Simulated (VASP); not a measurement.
Wanted: the native input for a VASP 6.6.1 run.

- Task: single point
- Functional: PBE
- Potentials or basis: VASP PAW PBE potentials, release 64 (Os, Br)
- Cutoff: 520 eV
- k mesh: 4 × 4 × 4
- Occupations: gaussian, width 0.1 eV
- Spin: no spin polarisation
- Dipole correction: no
- Further INCAR settings: ALGO = Normal; EDIFF = 1e-07; NBANDS = 24

The structure of Os3Br lies in POSCAR:

```
Os3Br
1.0
    3.9521838559      0.0000000000      0.0000000000
    0.0000000000      3.9521838559      0.0000000000
    0.0000000000      0.0000000000      3.9521838559
Os Br
3 1
Direct
    0.0000000000      0.5000000000      0.5000000000
    0.5000000000      0.0000000000      0.5000000000
    0.5000000000      0.5000000000      0.0000000000
    0.0000000000      0.0000000000      0.0000000000
```

These files were run (other wordings do the same):

INCAR

```
SYSTEM = Os3Br
  PREC = Accurate
  ENCUT = 520
  EDIFF = 1E-7
  ISMEAR = 0
  SIGMA = 0.1
  LREAL = .False.
  LASPH = .True.
  NELM = 60
  ALGO = Normal
  ISIF = 2
  LWAVE = .False.
  LCHARG = .True.
  GGA = PE
  LELF = .True.
  LVHAR = .True.
  NBANDS = 24
```

KPOINTS

```
Automatic mesh
0
Gamma
  4 4 4
  0 0 0
```

Potentials or basis: VASP PAW PBE potentials, release 64 (Os, Br).

The run is started by

```bash
$ cat potpaw_PBE.64/Os/POTCAR potpaw_PBE.64/Br/POTCAR > POTCAR
$ mpirun -np 1 vasp_std > vasp.out
```

Results of the run:

| Property | Result |
| --- | --- |
| Pressure | 0.2 GPa |
| Band gap on the k mesh | zero (an odd number of electrons rules out a gap without spin polarisation) |

Caveat: the k points lie up to 0.40 Å⁻¹ apart, too coarse for converged energies and pressures of a metal; spin-orbit coupling is left out, which moves the levels of the heavy elements.

Run time: 16 s on 1 thread of Oxide Virtual Turin-like Processor, with other jobs on the host, peak memory 0.14 GiB.
